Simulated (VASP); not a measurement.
# NbN (I4/mmm) in VASP: further runs, part 2 of 2

VASP 6.6.1. The steps go on from the part before.

## Step 4: Single point, LDA (equal xx and yy strain of -1 %)

INCAR reads:

```
ALGO = Normal
EDIFF = 1E-6
ENCUT = 600
GGA = CA
GGA_COMPAT = F
ISIF = 2
ISMEAR = -1
LASPH = T
LCHARG = F
LREAL = F
LWAVE = F
NBANDS = 16
NELM = 120
PREC = Accurate
SIGMA = 0.08
```

KPOINTS reads:

```
k-points
0
Gamma
  13 13 13
```

POSCAR reads:

```
NbN
1.0
    0.0000000000      2.1725550000      2.1945000000
    2.1725550000      0.0000000000      2.1945000000
    2.1725550000      2.1725550000      0.0000000000
Nb N
1 1
Direct
    0.5000000000      0.5000000000      0.5000000000
    0.0000000000      0.0000000000      0.0000000000
```

Potentials or basis: VASP PAW LDA potentials, release 64 (Nb_sv, N).

The run is started by

```
> cat potpaw_LDA.64/Nb_sv/POTCAR potpaw_LDA.64/N/POTCAR > POTCAR
> mpirun -np 1 vasp_std > vasp.out
```

OUTCAR:

```text
EDIFF = 1E-6
   ENCUT = 600
   GGA = CA
   ISIF = 2
   ISMEAR = -1
   LASPH = T
   LREAL = F
   NELM = 120
   PREC = Accurate

 ion  position               nearest neighbor table
   1  0.500  0.500  0.500-   2 2.17   2 2.17   2 2.17   2 2.17   2 2.19   2 2.19
   2  0.000  0.000  0.000-   1 2.17   1 2.17   1 2.17   1 2.17   1 2.19   1 2.19

  LATTYP: Found a body centered tetragonal cell.
 ALAT       =     3.0724567460
 C/A-ratio  =     1.4284985479

  Lattice vectors:

 A1 = (  -2.1725550000,   0.0000000000,   2.1945000000)
 A2 = (   2.1725550000,   0.0000000000,   2.1945000000)
 A3 = (   0.0000000000,   2.1725550000,  -2.1945000000)

Analysis of symmetry for initial positions (statically):
=====================================================================
 Subroutine PRICEL returns:
 Original cell was already a primitive cell.

 Routine SETGRP: Setting up the symmetry group for a
 body centered tetragonal supercell.

 Subroutine GETGRP returns: Found 16 space group operations
 (whereof 16 operations were pure point group operations)
 out of a pool of 16 trial point group operations.

The static configuration has the point symmetry D_4h.

Analysis of symmetry for dynamics (positions and initial velocities):
=====================================================================
 Subroutine PRICEL returns:
 Original cell was already a primitive cell.

 Routine SETGRP: Setting up the symmetry group for a
 body centered tetragonal supercell.

 Subroutine GETGRP returns: Found 16 space group operations
 (whereof 16 operations were pure point group operations)
 out of a pool of 16 trial point group operations.

The dynamic configuration has the point symmetry D_4h.

 Subroutine INISYM returns: Found 16 space group operations
 (whereof 16 operations are pure point group operations),
 and found     1 'primitive' translations

----------------------------------------------------------------------------------------

                                     Primitive cell

  volume of cell :      20.7161

  direct lattice vectors                    reciprocal lattice vectors
     0.000000000  2.172555000  2.194500000    -0.230143771  0.230143771  0.227842333
     2.172555000  0.000000000  2.194500000     0.230143771 -0.230143771  0.227842333
     2.172555000  2.172555000  0.000000000     0.230143771  0.230143771 -0.227842333

  length of vectors
     3.088013193  3.088013193  3.072456746     0.397296412  0.397296412  0.397296412

  position of ions in fractional coordinates (direct lattice)
     0.500000000  0.500000000  0.500000000
     0.000000000  0.000000000  0.000000000

  ion indices of the primitive-cell ions
   primitive index   ion index
                 1           1
                 2           2

----------------------------------------------------------------------------------------

 KPOINTS: k-points

Automatic generation of k-mesh.
 Grid dimensions read from file:
 generate k-points for:   13   13   13

 Generating k-lattice:

  Cartesian coordinates                     Fractional coordinates (reciprocal lattice)
    -0.017703367  0.017703367  0.017526333     0.076923077 -0.000000000  0.000000000
     0.017703367 -0.017703367  0.017526333    -0.000000000  0.076923077  0.000000000
     0.017703367  0.017703367 -0.017526333     0.000000000  0.000000000  0.076923077

  Length of vectors
     0.030561262  0.030561262  0.030561262

  Shift w.r.t. Gamma in fractional coordinates (k-lattice)
     0.000000000  0.000000000  0.000000000

 Subroutine IBZKPT returns following result:
 ===========================================

 Found    196 irreducible k-points:

 Following reciprocal coordinates:
            Coordinates               Weight
  0.000000  0.000000  0.000000      1.000000
  0.076923 -0.000000  0.000000      8.000000
  0.153846 -0.000000  0.000000      8.000000
  0.230769  0.000000  0.000000      8.000000
  0.307692 -0.000000  0.000000      8.000000
  0.384615  0.000000  0.000000      8.000000
[... 16 lines left out ...]
  0.384615  0.153846  0.000000      8.000000
  0.461538  0.153846  0.000000      8.000000
 [... further k-points ...]
   k-points           NKPTS =    196   k-points in BZ     NKDIM =    196   number of bands    NBANDS=     16
   number of dos      NEDOS =    301   number of ions     NIONS =      2
   total plane-waves  NPLWV =  21952
   dimension x,y,z NGX =    28 NGY =   28 NGZ =   28
   dimension x,y,z NGXF=    56 NGYF=   56 NGZF=   56
   ions per type =               1   1
   NGX,Y,Z   is equivalent  to a cutoff of  15.07, 15.07, 15.15 a.u.
   NGXF,Y,Z  is equivalent  to a cutoff of  30.15, 30.15, 30.30 a.u.
 SYSTEM =  unknown system
   PREC   = accura    normal or accurate (medium, high low for compatibility)
   ISTART =      0    job   : 0-new  1-cont  2-samecut
   ICHARG =      2    charge: 1-file 2-atom 10-const
   ISPIN  =      1    spin polarized calculation?
   LNONCOLLINEAR =      F non collinear calculations
   LSORBIT =      F    spin-orbit coupling
   LASPH  =      T    aspherical Exc in radial PAW
   ENCUT  =  600.0 eV  44.10 Ry    6.64 a.u.   6.17  6.17  6.14*2*pi/ulx,y,z
   NELM   =    120;   NELMIN=  2; NELMDL= -5     # of ELM steps
   EDIFF  = 0.1E-05   stopping-criterion for ELM
   LREAL  =      F    real-space projection
   EDIFFG = 0.1E-04   stopping-criterion for IOM
   NSW    =      0    number of steps for IOM
   IBRION =     -1    ionic relax: 0-MD 1-quasi-New 2-CG
   NFREE  =      0    steps in history (QN), initial steepest desc. (CG)
   ISIF   =      2    stress and relaxation
   ISYM   =      2    0-nonsym 1-usesym 2-fastsym
   POTIM  = 0.5000    time-step for ionic-motion
   TEBEG  =    0.0;   TEEND  =   0.0 temperature during run
   PSTRESS=    0.0 pullay stress
   NELECT =      18.0000    total number of electrons
   NUPDOWN=      -1.0000    fix difference up-down
   EMIN   =  10.00;   EMAX   =-10.00  energy-range for DOS
   EFERMI =   0.00;   METHOD = LEGACY
   ISMEAR =    -1;   SIGMA  =   0.08  broadening in eV -4-tet -1-fermi 0-gaus
   EFERMI_NEDOS =   21; number of points for ismear=-14 and -15
   IALGO  =     38    algorithm
   IMIX   =      4    mixing-type and parameters
     AMIX     =   0.40;   BMIX     =  1.00
     AMIX_MAG =   1.60;   BMIX_MAG =  1.00
  volume/ion in A,a.u.               =      10.36        69.90
  Fermi-wavevector in a.u.,A,eV,Ry     =   1.562176  2.952085 33.203573  2.440394
  Thomas-Fermi vector in A             =   2.665133
   LORBIT       =      0    0 simple, 1 ext, 2 COOP (PROOUT), +10 PAW based schemes
   GGA     = CA    functional components
   LHFCALC =     F    Hartree Fock is set to
   AEXX    =    0.0000 exact exchange contribution
   IVDW    =     0    specifies the selected vdW correction
   LEPSILON=     F    determine dielectric tensor
   LRPA    =     F    only Hartree local field effects (RPA)
 non-spin polarized calculation
  energy-cutoff  :      600.00
  volume of cell :       20.72
 maximum number of plane-waves:       717
 NGX is ok and might be reduce to    28
   NGX = 13   NGY = 13   NGZ = 13

 number of electron      17.9999999 magnetization

 Free energy of the ion-electron system (eV)
  ---------------------------------------------------
  ext. energy  EPLUGINS =         0.00000000
  ---------------------------------------------------
  free energy    TOTEN  =       -22.85403506 eV

  energy without entropy =      -22.83702133  energy(sigma->0) =      -22.84552819

 E-fermi :  14.1744     XC(G=0): -13.7645

 val. band max:       14.1427573039   @ k =  -0.3077  -0.0000   0.0769
 cond. band min:      14.1854474919   @ k =  -0.3077   0.0769   0.0000
 fundamental gap:      0.0426901880
 Fermi energy:        14.1744119272

 k-point     1 :       0.0000    0.0000    0.0000
  band No.  band energies     occupation
      1     -41.8949      2.00000
      2     -17.6862      2.00000
      3     -17.6862      2.00000
      4     -17.6856      2.00000
      5      -3.3810      2.00000
      6      10.7413      2.00000
[... 8 lines left out ...]
     15      23.5704      0.00000
     16      37.2777      0.00000
[... 419 lines left out ...]
 k-point    24 :       0.4615    0.1538    0.0000
  band No.  band energies     occupation
      1     -41.7370      2.00000
      2     -18.6883      2.00000
      3     -17.9183      2.00000
      4     -17.8449      2.00000
      5      -1.2854      2.00000
      6       5.7638      2.00000
[... 8 lines left out ...]
     15      26.4723      0.00000
     16      27.8389      0.00000

 [... further k-points ...]

------------------------ aborting loop because EDIFF is reached ----------------------------------------

  FORCE on cell =-STRESS in cart. coord.  units (eV):
  Direction    XX          YY          ZZ          XY          YZ          ZX
  --------------------------------------------------------------------------------------
  -------------------------------------------------------------------------------------
  Total        0.1686151      0.1686151     -0.6950767      0.0000000      0.0000000      0.0000000
  in kB       13.0406692     13.0406692    -53.7571430      0.0000000      0.0000000      0.0000000
  external PRESSURE =      -9.2252682 kB  Pullay stress =       0.0000000 kB

 VOLUME and BASIS-vectors are now :
 -----------------------------------------------------------------------------
  energy-cutoff  :      600.00
  volume of cell :       20.72
      direct lattice vectors                 reciprocal lattice vectors
     0.000000000  2.172555000  2.194500000    -0.230143771  0.230143771  0.227842333
     2.172555000  0.000000000  2.194500000     0.230143771 -0.230143771  0.227842333
     2.172555000  2.172555000  0.000000000     0.230143771  0.230143771 -0.227842333

 POSITION                                       TOTAL-FORCE (eV/Angst)
 -----------------------------------------------------------------------------------
      2.17256      2.17256      2.19450        -0.000000      0.000000      0.000000
      0.00000      0.00000      0.00000         0.000000     -0.000000      0.000000
 -----------------------------------------------------------------------------------
    total drift:                                0.000000      0.000000      0.000000

  FREE ENERGIE OF THE ION-ELECTRON SYSTEM (eV)
  ---------------------------------------------------
  free  energy   TOTEN  =       -22.8540350592 eV

  energy  without entropy=      -22.8370213277  energy(sigma->0) =      -22.84552819
```

OSZICAR:

```text
N       E                     dE             d eps       ncg     rms          rms(c)
DAV:   1     0.171635904120E+03    0.17164E+03   -0.10989E+04  6272   0.134E+03
DAV:   2    -0.156573421863E+02   -0.18729E+03   -0.17838E+03  7408   0.439E+02
DAV:   3    -0.261394098865E+02   -0.10482E+02   -0.10262E+02 11672   0.882E+01
DAV:   4    -0.262783212445E+02   -0.13891E+00   -0.13861E+00  7136   0.867E+00
DAV:   5    -0.262836755234E+02   -0.53543E-02   -0.53538E-02  9720   0.163E+00    0.129E+01
DAV:   6    -0.230596000211E+02    0.32241E+01   -0.90993E+00  9776   0.324E+01    0.479E+00
DAV:   7    -0.228827224018E+02    0.17688E+00   -0.60512E-01  8568   0.794E+00    0.283E+00
DAV:   8    -0.228592309469E+02    0.23491E-01   -0.16733E-01  9944   0.397E+00    0.967E-01
DAV:   9    -0.228543829189E+02    0.48480E-02   -0.23673E-02  9256   0.177E+00    0.438E-01
DAV:  10    -0.228541015985E+02    0.28132E-03   -0.19878E-03  8856   0.509E-01    0.102E-01
DAV:  11    -0.228540366203E+02    0.64978E-04   -0.14237E-04  8080   0.122E-01    0.309E-02
DAV:  12    -0.228540351483E+02    0.14721E-05   -0.92228E-06  8168   0.283E-02    0.563E-03
DAV:  13    -0.228540350592E+02    0.89094E-07   -0.84432E-07  5920   0.126E-02
   1 F= -.22854035E+02 E0= -.22845528E+02  d E =-.170137E-01
```

It took 2.7 min on 1 thread of Intel Xeon 8259CL, shared host; peak memory 0.2 GiB.

Results:

- Free energy: -22.8540 eV
- Pressure: -0.9 GPa
- Band gap on the k mesh: zero (bands 9 and 10 overlap by 3.50 eV)

Stress tensor (GPa, compression positive):
```
 1.30  0.00  0.00
 0.00  1.30  0.00
 0.00  0.00 -5.38
```

Caveat: the cell differs from its parent crystal (equal xx and yy strain of -1 %).

## Step 5: Single point, LDA (zz strain of -1 %)

INCAR reads:

```
SYSTEM = NbN
  PREC = Accurate
  ENCUT = 600
  EDIFF = 1E-6
  ISMEAR = -1
  SIGMA = 0.08
  LREAL = .FALSE.
  LASPH = .TRUE.
  NELM = 120
  ALGO = Normal
  ISIF = 2
  LWAVE = .FALSE.
  LCHARG = .TRUE.
  LELF = .TRUE.
  LVHAR = .TRUE.
  NBANDS = 16
  GGA_COMPAT = .FALSE.
```

KPOINTS reads:

```
Automatic mesh
0
G
  13 13 13
  0 0 0
```

POSCAR reads:

```
NbN
1.0
    0.0000000000      2.1945000000      2.1725550000
    2.1945000000      0.0000000000      2.1725550000
    2.1945000000      2.1945000000      0.0000000000
Nb N
1 1
Direct
    0.5000000000      0.5000000000      0.5000000000
    0.0000000000      0.0000000000      0.0000000000
```

The run is started by

```
> cat potpaw_LDA.64/Nb_sv/POTCAR potpaw_LDA.64/N/POTCAR > POTCAR
> mpirun -np 1 vasp_std > vasp.out
```

It took 2.8 min on 1 thread of Intel Xeon 8259CL, shared host; peak memory 0.21 GiB.

Results (log left out):

```
Free energy            : -22.8508 eV
Pressure               : -4.3 GPa
Band gap on the k mesh : zero (bands 9 and 10 overlap by 3.52 eV)
```

Stress tensor (GPa, compression positive):
```
-6.51  0.00  0.00
 0.00 -6.51  0.00
 0.00  0.00  0.04
```

Levels at points of the mesh, in eV from the Fermi level:
| k point | band 6 | band 7 | band 8 | band 9 | band 10 | band 11 | band 12 | band 13 |
| --- | --- | --- | --- | --- | --- | --- | --- | --- |
| (0.00, 0.00, 0.00) | -3.39 | -3.39 | -3.34 | -2.11 | -2.11 | -2.00 | -0.25 | -0.14 |

Caveat: the cell differs from its parent crystal (zz strain of -1 %); the cell stands under tension.

## Step 6: Summary

| cell | gap on the mesh (eV) | pressure (GPa) |
| --- | --- | --- |
| a = 3.057, b = 3.057, c = 3.010 Å, angles 60.5, 60.5, 59.0°, 2 atoms | none | 15.2 |
| a = 3.073, b = 3.073, c = 3.103 Å, angles 59.7, 59.7, 60.7°, 2 atoms | none | -0.6 |
| a = 3.088, b = 3.088, c = 3.072 Å, angles 60.2, 60.2, 59.7°, 2 atoms | none | -0.9 |
| a = 3.088, b = 3.088, c = 3.103 Å, angles 59.8, 59.8, 60.3°, 2 atoms | none | -4.3 |

Alike in all rows: task single point; level LDA; potentials or basis VASP PAW LDA potentials, release 64 (Nb_sv, N); no spin polarisation; k mesh 13 × 13 × 13; cutoff (eV) 600; smearing fermi-dirac 0.08 eV.

Caveats: the cell stands under pressure (at least some runs); the cell stands under tension (at least some runs).

Total energies depend on the potentials used, so only differences within one code and one set of settings carry meaning.
